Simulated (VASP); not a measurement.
Input of a VASP 6.6.1 run:

INCAR

```
PREC     = Accurate       # precision mode
ENCUT    = 500            # plane-wave cutoff, eV
EDIFF    = 1E-6           # SCF threshold, eV
ISMEAR   = -1             # smearing method
SIGMA    = 0.1            # smearing width, eV
LREAL    = False          # projectors in reciprocal space
LASPH    = True           # aspherical terms in the spheres
NELM     = 120            # most SCF steps
ALGO     = Normal         # electronic algorithm
ISIF     = 2              # what is computed and relaxed
LWAVE    = False          # write WAVECAR
LCHARG   = False          # write CHGCAR
GGA      = B5             # functional
ALDAX    = 1.0          
AGGAX    = 1.0          
AGGAC    = 1.0          
ALDAC    = 0.0          
NBANDS   = 20             # bands
GGA_COMPAT= False
```

The input KPOINTS:

```
Automatic mesh
0
Gamma
  12 12 12
```

The input POSCAR:

```
Mn
1.0
    0.0000000000      2.4394901407      2.4394901407
    2.4394901407      0.0000000000      2.4394901407
    2.4394901407      2.4394901407      0.0000000000
Mn
2
Direct
    0.1250000000      0.1250000000      0.1250000000
    0.8750000000      0.8750000000      0.8750000000
```

Potentials or basis: VASP PAW PBE potentials, release 64 (Mn_pv).

Launch:

```sh
$ cat potpaw_PBE.64/Mn_pv/POTCAR > POTCAR
$ mpirun -np 1 vasp_std > vasp.out
```

**Question.** Predict the pressure.

**Answer.** 13.8 GPa.

**Question.** Estimate the band gap on the k mesh.

**Answer.** Zero (bands 13 and 14 overlap by 0.67 eV).

Caveat: the cell stands under pressure; the PAW data sets were made with another functional, which shifts forces and pressure a little; the run has no spin polarisation. Spin polarisation is off, so any magnetic state and its effect on volume and gap are missing.

Timing: the BLYP single point behind this (2 atoms in its input) took 38 s of wall time on one MPI rank of Intel Xeon (Emerald Rapids). The host was shared with other jobs.
